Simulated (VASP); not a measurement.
# Au in VASP: single point with PBE

Aim: the single point of Au with PBE.

Program: VASP 6.6.1. These are calculated values, not measurements. Logs are shortened: lines on timing, memory, paths and dates and some standing lists are left out, and cuts for length are marked.

## Step 1: The cell of the first run

The cell holds a slab with vacuum, 3 atoms: a = 2.909 Å, b = 2.909 Å, c = 29.001 Å, α = 90.00°, β = 90.00°, γ = 120.00°.

## Step 2: Single point, PBE

Contents of INCAR:

```
  ALGO = Normal
  DIPOL = 0.5 0.5 0.326
  EDIFF = 1E-6
  ENCUT = 400
  GGA = PE
  GGA_COMPAT = F
  IDIPOL = 3
  ISIF = 2
  ISMEAR = 1
  LASPH = T
  LCHARG = T
  LDIPOL = T
  LELF = T
  LREAL = F
  LVACPOTAV = T
  LVHAR = T
  LWAVE = F
  NBANDS = 24
  NELM = 120
  NELMDL = -8
  PREC = Accurate
  SIGMA = 0.1
```

Contents of KPOINTS:

```
k-points
0
Gamma
  15 15 1
```

Contents of POSCAR:

```
Au
1.0
    2.9094746870      0.0000000000      0.0000000000
   -1.4547373435      2.5196789906      0.0000000000
    0.0000000000      0.0000000000     29.0014231479
Au
3
Direct
    0.0000000000      0.0000000000      0.2413674655
    0.6666666667      0.3333333333      0.3255408977
    0.3333333333      0.6666666667      0.4098355927
```

Potentials or basis: VASP PAW PBE potentials, release 64 (Au).

Run with:

```
$ cat potpaw_PBE.64/Au/POTCAR > POTCAR
$ mpirun -np 1 vasp_std > vasp.out
```

OUTCAR:

```text
EDIFF = 1E-6
   ENCUT = 400
   GGA = PE
   ISIF = 2
   ISMEAR = 1
   LASPH = T
   LREAL = F
   NELM = 120
   NELMDL = -8
   PREC = Accurate

 ion  position               nearest neighbor table
   1  0.000  0.000  0.241-   2 2.96   2 2.96   2 2.96
   2  0.667  0.333  0.326-   1 2.96   1 2.96   1 2.96   3 2.97   3 2.97   3 2.97
   3  0.333  0.667  0.410-   2 2.97   2 2.97   2 2.97

  LATTYP: Found a hexagonal cell.
 ALAT       =     2.9094746870
 C/A-ratio  =     9.9679242021

  Lattice vectors:

 A1 = (   2.9094746870,   0.0000000000,   0.0000000000)
 A2 = (  -1.4547373435,   2.5196789906,   0.0000000000)
 A3 = (   0.0000000000,   0.0000000000,  29.0014231479)

Analysis of symmetry for initial positions (statically):
=====================================================================
 Subroutine PRICEL returns:
 Original cell was already a primitive cell.

 Routine SETGRP: Setting up the symmetry group for a
 hexagonal supercell.

 Subroutine GETGRP returns: Found  6 space group operations
 (whereof  6 operations were pure point group operations)
 out of a pool of 24 trial point group operations.

The static configuration has the point symmetry C_3v.

Analysis of symmetry for dynamics (positions and initial velocities):
=====================================================================
 Subroutine PRICEL returns:
 Original cell was already a primitive cell.

 Routine SETGRP: Setting up the symmetry group for a
 hexagonal supercell.

 Subroutine GETGRP returns: Found  6 space group operations
 (whereof  6 operations were pure point group operations)
 out of a pool of 24 trial point group operations.

The dynamic configuration has the point symmetry C_3v.

 Subroutine INISYM returns: Found  6 space group operations
 (whereof  6 operations are pure point group operations),
 and found     1 'primitive' translations

----------------------------------------------------------------------------------------

                                     Primitive cell

  volume of cell :     212.6078

  direct lattice vectors                    reciprocal lattice vectors
     2.909474687  0.000000000  0.000000000     0.343704657  0.198437976  0.000000000
    -1.454737343  2.519678991  0.000000000     0.000000000  0.396875953  0.000000000
     0.000000000  0.000000000 29.001423148     0.000000000  0.000000000  0.034481066

  length of vectors
     2.909474687  2.909474687 29.001423148     0.396875953  0.396875953  0.034481066

  position of ions in fractional coordinates (direct lattice)
     0.000000000  0.000000000  0.241367465
     0.666666667  0.333333333  0.325540898
     0.333333333  0.666666667  0.409835593

  ion indices of the primitive-cell ions
   primitive index   ion index
                 1           1
                 2           2
                 3           3

----------------------------------------------------------------------------------------

 KPOINTS: k-points

Automatic generation of k-mesh.
 Grid dimensions read from file:
 generate k-points for:   15   15    1

 Generating k-lattice:

  Cartesian coordinates                     Fractional coordinates (reciprocal lattice)
     0.022913644  0.013229198  0.000000000     0.066666667  0.000000000  0.000000000
     0.000000000  0.026458397  0.000000000     0.000000000  0.066666667  0.000000000
     0.000000000  0.000000000  0.034481066     0.000000000  0.000000000  1.000000000

  Length of vectors
     0.026458397  0.026458397  0.034481066

  Shift w.r.t. Gamma in fractional coordinates (k-lattice)
     0.000000000  0.000000000  0.000000000

 Subroutine IBZKPT returns following result:
 ===========================================

 Found     27 irreducible k-points:

 Following reciprocal coordinates:
            Coordinates               Weight
  0.000000  0.000000  0.000000      1.000000
  0.066667  0.000000  0.000000      6.000000
  0.133333  0.000000  0.000000      6.000000
  0.200000  0.000000  0.000000      6.000000
  0.266667  0.000000  0.000000      6.000000
  0.333333  0.000000  0.000000      6.000000
[... 16 lines left out ...]
  0.333333  0.200000  0.000000     12.000000
  0.400000  0.200000  0.000000      6.000000
 [... further k-points ...]
   k-points           NKPTS =     27   k-points in BZ     NKDIM =     27   number of bands    NBANDS=     24
   number of dos      NEDOS =    301   number of ions     NIONS =      3
   total plane-waves  NPLWV =  76800
   dimension x,y,z NGX =    20 NGY =   20 NGZ =  192
   dimension x,y,z NGXF=    40 NGYF=   40 NGZF=  384
   ions per type =               3
   NGX,Y,Z   is equivalent  to a cutoff of  11.43, 11.43, 11.01 a.u.
   NGXF,Y,Z  is equivalent  to a cutoff of  22.86, 22.86, 22.01 a.u.
 SYSTEM =  unknown system
   PREC   = accura    normal or accurate (medium, high low for compatibility)
   ISTART =      0    job   : 0-new  1-cont  2-samecut
   ICHARG =      2    charge: 1-file 2-atom 10-const
   ISPIN  =      1    spin polarized calculation?
   LNONCOLLINEAR =      F non collinear calculations
   LSORBIT =      F    spin-orbit coupling
   LASPH  =      T    aspherical Exc in radial PAW
   ENCUT  =  400.0 eV  29.40 Ry    5.42 a.u.   4.74  4.74 47.29*2*pi/ulx,y,z
   NELM   =    120;   NELMIN=  2; NELMDL= -8     # of ELM steps
   EDIFF  = 0.1E-05   stopping-criterion for ELM
   LREAL  =      F    real-space projection
   EDIFFG = 0.1E-04   stopping-criterion for IOM
   NSW    =      0    number of steps for IOM
   IBRION =     -1    ionic relax: 0-MD 1-quasi-New 2-CG
   NFREE  =      0    steps in history (QN), initial steepest desc. (CG)
   ISIF   =      2    stress and relaxation
   ISYM   =      2    0-nonsym 1-usesym 2-fastsym
   POTIM  = 0.5000    time-step for ionic-motion
   TEBEG  =    0.0;   TEEND  =   0.0 temperature during run
   PSTRESS=    0.0 pullay stress
   NELECT =      33.0000    total number of electrons
   NUPDOWN=      -1.0000    fix difference up-down
   EMIN   =  10.00;   EMAX   =-10.00  energy-range for DOS
   EFERMI =   0.00;   METHOD = LEGACY
   ISMEAR =     1;   SIGMA  =   0.10  broadening in eV -4-tet -1-fermi 0-gaus
   EFERMI_NEDOS =   21; number of points for ismear=-14 and -15
   IALGO  =     38    algorithm
   IMIX   =      4    mixing-type and parameters
     AMIX     =   0.40;   BMIX     =  1.00
     AMIX_MAG =   1.60;   BMIX_MAG =  1.00
  volume/ion in A,a.u.               =      70.87       478.25
  Fermi-wavevector in a.u.,A,eV,Ry     =   0.879805  1.662590 10.531683  0.774057
  Thomas-Fermi vector in A             =   2.000079
   LORBIT       =      0    0 simple, 1 ext, 2 COOP (PROOUT), +10 PAW based schemes
   GGA     = PE    functional components
   LHFCALC =     F    Hartree Fock is set to
   AEXX    =    0.0000 exact exchange contribution
   IVDW    =     0    specifies the selected vdW correction
   LEPSILON=     F    determine dielectric tensor
   LRPA    =     F    only Hartree local field effects (RPA)
 non-spin polarized calculation
 Methfessel and Paxton  Order N= 1 SIGMA  =   0.10
  energy-cutoff  :      400.00
  volume of cell :      212.61
 maximum number of plane-waves:      3887
 NGX is ok and might be reduce to    20

 dipolmoment           0.000000      0.000000     -0.001148 electrons x Angstroem

 number of electron      33.0000001 magnetization

 dipolmoment           0.000000      0.000000      0.000053 electrons x Angstroem

 Free energy of the ion-electron system (eV)
  ---------------------------------------------------
  ext. energy  EPLUGINS =         0.00000000
  ---------------------------------------------------
  free energy    TOTEN  =        -9.06083134 eV

  energy without entropy =       -9.05870768  energy(sigma->0) =       -9.06012346

 E-fermi :  -1.7791     XC(G=0):  -3.7143

 val. band max:       -1.8246377249   @ k =   0.1333   0.1333   0.0000
 cond. band min:      -1.7620647100   @ k =   0.2000   0.0667   0.0000
 fundamental gap:      0.0625730148
 Fermi energy:        -1.7790896372

 k-point     1 :       0.0000    0.0000    0.0000
  band No.  band energies     occupation
      1     -10.2890      2.00000
      2      -8.8637      2.00000
      3      -8.4268      2.00000
      4      -6.1232      2.00000
      5      -5.9120      2.00000
      6      -5.9120      2.00000
[... 16 lines left out ...]
     23       4.2305      0.00000
     24       4.4061      0.00000

 k-point     2 :       0.0667    0.0000    0.0000
  band No.  band energies     occupation
      1     -10.1548      2.00000
      2      -8.7282      2.00000
      3      -8.3046      2.00000
      4      -6.1119      2.00000
      5      -5.9995      2.00000
      6      -5.8349      2.00000
[... 16 lines left out ...]
     23       4.3371      0.00000
     24       4.5009      0.00000

 k-point     3 :       0.1333    0.0000    0.0000
  band No.  band energies     occupation
      1      -9.7684      2.00000
      2      -8.3494      2.00000
      3      -7.9683      2.00000
      4      -6.2270      2.00000
      5      -6.1268      2.00000
      6      -6.0044      2.00000
[... 16 lines left out ...]
     23       4.6565      0.00000
     24       4.7880      0.00000
[... 514 lines left out ...]
 k-point    23 :       0.3333    0.2000    0.0000
  band No.  band energies     occupation
      1      -7.3146      2.00000
      2      -7.2846      2.00000
      3      -7.0524      2.00000
      4      -6.6268      2.00000
      5      -6.3711      2.00000
      6      -6.0204      2.00000
[... 16 lines left out ...]
     23       7.2905      0.00000
     24       7.5906      0.00000

 k-point    24 :       0.4000    0.2000    0.0000
  band No.  band energies     occupation
      1      -7.3149      2.00000
      2      -7.3025      2.00000
      3      -7.0771      2.00000
      4      -6.6644      2.00000
      5      -6.3914      2.00000
      6      -5.9341      2.00000
[... 16 lines left out ...]
     23       7.4182      0.00000
     24       7.6625      0.00000

 [... further k-points ...]

------------------------ aborting loop because EDIFF is reached ----------------------------------------

  FORCE on cell =-STRESS in cart. coord.  units (eV):
  Direction    XX          YY          ZZ          XY          YZ          ZX
  --------------------------------------------------------------------------------------
  -------------------------------------------------------------------------------------
  Total       -1.9226072     -1.9226072     -0.0380166      0.0000000      0.0000000      0.0000000
  in kB      -14.4884539    -14.4884539     -0.2864871      0.0000000      0.0000000      0.0000000
  external PRESSURE =      -9.7544650 kB  Pullay stress =       0.0000000 kB

 VOLUME and BASIS-vectors are now :
 -----------------------------------------------------------------------------
  energy-cutoff  :      400.00
  volume of cell :      212.61
      direct lattice vectors                 reciprocal lattice vectors
     2.909474687  0.000000000  0.000000000     0.343704657  0.198437976  0.000000000
    -1.454737343  2.519678991  0.000000000     0.000000000  0.396875953  0.000000000
     0.000000000  0.000000000 29.001423148     0.000000000  0.000000000  0.034481066

 POSITION                                       TOTAL-FORCE (eV/Angst)
 -----------------------------------------------------------------------------------
      0.00000      0.00000      7.00000         0.000000      0.000000     -0.004780
      1.45474      0.83989      9.44115        -0.000000      0.000000      0.010015
     -0.00000      1.67979     11.88582        -0.000000      0.000000     -0.005235
 -----------------------------------------------------------------------------------
    total drift:                                0.000000     -0.000000     -0.000112

  FREE ENERGIE OF THE ION-ELECTRON SYSTEM (eV)
  ---------------------------------------------------
  free  energy   TOTEN  =        -9.0608313449 eV

  energy  without entropy=       -9.0587076786  energy(sigma->0) =       -9.06012346

 vacuum level on the upper side and lower side of the slab         3.469         3.468
```

Wall time 96 s (1 thread of Intel Xeon (Emerald Rapids), shared host); peak memory 0.28 GiB.

Results:

- Free energy: -9.0608 eV
- Largest force: 0.010 eV/Å
- Band gap on the k mesh: zero (an odd number of electrons rules out a gap without spin polarisation)

Forces on the atoms (eV/Å):
```
Au   0.000  0.000 -0.005
Au   0.000  0.000  0.010
Au   0.000  0.000 -0.005
```

Caveat: spin-orbit coupling is left out, which moves the levels of the heavy elements.

The gap in the log of VASP goes by the Fermi energy; the results here count the filled bands.